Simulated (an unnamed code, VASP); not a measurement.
## HfN: VASP beside the unnamed code

Contents of INCAR:

```
PREC = Accurate
ENCUT = 520
EDIFF = 1E-6
ISMEAR = -1
SIGMA = 0.08
LREAL = F
LASPH = T
NELM = 80
ALGO = Normal
ISIF = 2
LWAVE = F
LCHARG = T
LDIPOL = T
IDIPOL = 3
DIPOL = 0.5 0.5 0.500
LELF = T
LVHAR = T
LVACPOTAV = T
NBANDS = 32
```

KPOINTS

```
Automatic mesh
0
Gamma
  13 13 1
```

The input POSCAR:

```
HfN
1.0
    3.1594338975      0.0000000000      0.0000000000
    0.0000000000      3.1594338975      0.0000000000
    0.0000000000      0.0000000000     20.4681000000
Hf N
3 3
Direct
    0.2500000000      0.2500000000      0.3908517579
    0.7500000000      0.7500000000      0.5000000000
    0.2500000000      0.2500000000      0.6091482421
    0.7500000000      0.7500000000      0.3908517579
    0.2500000000      0.2500000000      0.5000000000
    0.7500000000      0.7500000000      0.6091482421
```

Input for the unnamed code:

```yaml
crystal:
  lattice:
    - [3.1594338975, 0.0, 0.0]
    - [0.0, 3.1594338975, 0.0]
    - [0.0, 0.0, 20.4681]
  atoms:
    - { symbol: Hf, position: [0.25, 0.25, 0.3908517579] }
    - { symbol: "N", position: [0.75, 0.75, 0.3908517579] }
    - { symbol: Hf, position: [0.75, 0.75, 0.5] }
    - { symbol: "N", position: [0.25, 0.25, 0.5] }
    - { symbol: Hf, position: [0.25, 0.25, 0.6091482421] }
    - { symbol: "N", position: [0.75, 0.75, 0.6091482421] }
kpoints:
  mp_grid: { grid: [13, 13, 1] }
scf:
  occupations: { method: fermi_dirac, width: 0.08 }
hamiltonian:
  xc: lda
  pseudopotentials: { kind: paw }
output:
  forces: true
  stress: true
  eigenvalues: true
  populations: true
efield:
  axis: 3
  amplitude: 0
  dipole_correction: true
```

Alike in both runs: task single point; functional LDA; k mesh 13 × 13 × 1; occupations fermi-dirac, width 0.08 eV; no spin polarisation.

|  | VASP | unnamed code |
| --- | --- | --- |
| version | VASP 6.6.1 | unnamed code |
| potentials or method | VASP PAW LDA potentials, release 64 (Hf_pv, N) | PAW with the unnamed code's default frozen-core files, scalar-relativistic |
| plane-wave cutoff (eV) | 520 | 420 |
| valence electrons in the cell | 45 | 93 |

The unnamed code gave:

| Quantity | Value |
| --- | --- |
| rms of the force components (eV/Å) | 0.578 |

Question: Which values does VASP return?

Answer: rms of the force components (eV/Å): 0.587.

LDA's correlation is that of Perdew and Zunger in VASP and of Perdew and Wang (1992) in the unnamed code. VASP's potentials hold 45 valence electrons a cell and the unnamed code's 93, so a difference there can come from the potentials and not from the codes.

Neither program's run includes spin-orbit coupling.

Time and hardware:

|  | VASP | unnamed code |
| --- | --- | --- |
| wall time | not given | 9.4 s |
| run on | 1 core | 2 threads |
| processor | Intel Xeon Platinum 8488C (Sapphire Rapids) | Intel Xeon 6975P-C (Granite Rapids) |
| launch command | `mpirun -np 1 vasp_std > vasp.out` | `dft run input.yaml --threads 2 --pin off --max-ram 4096MiB --backend cpu --events-out ev --progress --plain --runs-dir out` |

Each time is that of a single run on a shared host, so it is rough. A run may also have computed things that aren't shown. The unnamed code was a development build.
